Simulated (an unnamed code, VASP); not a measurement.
# One calculation of MgCdS4, two programs

```
Mg Cd S
1.0
     6.01761    0.00000    0.00000
     0.00000    6.01761    0.00000
     0.00000    0.00000    3.83764
Mg Cd S
1 1 4
Direct
  0.00000 0.00000 0.50000
  0.50000 0.50000 0.50000
  0.67353 0.00000 0.00000
  0.32647 0.00000 0.00000
  0.00000 0.32647 0.00000
  0.00000 0.67353 0.00000
```

Alike in both runs: functional PBE; k mesh 6 × 6 × 10; occupations gaussian, width 0.1 eV; no spin polarisation.

The unnamed code relaxed the structure, and its values are those at the end. VASP's run is a single point on that final structure, the one shown.

|  | VASP | unnamed code |
| --- | --- | --- |
| version | VASP 6.6.1 | unnamed code |
| potentials or method | VASP PAW PBE potentials, release 64 (Mg_sv, Cd_sv_GW, S) | scalar-relativistic, plane waves, PAW |
| plane-wave cutoff (eV) | 840 | 420 |
| valence electrons in the cell | 54 | 54 |

```csv
,VASP,unnamed code,unnamed code less VASP
gap on the k mesh at the Fermi level (eV),none,none,-
pressure (GPa),-0.2,0.0,+0.22
rms of the force components (eV/Å),0.051,0.001,-0.0507
```

A gap of «none» marks a metal or a gap that the smearing closes.

Cost of the runs:

|  | unnamed code | VASP |
| --- | --- | --- |
| wall time | 158 s | not given |
| run on | 1 thread | 1 core |
| processor | Intel Xeon at 2.5 GHz (Skylake/Cascade Lake) | Intel Xeon 6975P-C (Granite Rapids) |
| launch command | `dft run input.yaml --threads 1 --pin off --max-ram 2560MiB --backend cpu --events-out ev --progress --plain --runs-dir out` | `mpirun -np 1 vasp_std > vasp.out` |

Each run was timed once on a shared host, so it is rough. The unnamed code's time covers its whole relaxation, of 5 steps. The unnamed code was a development build. These times show the scale of the cost.
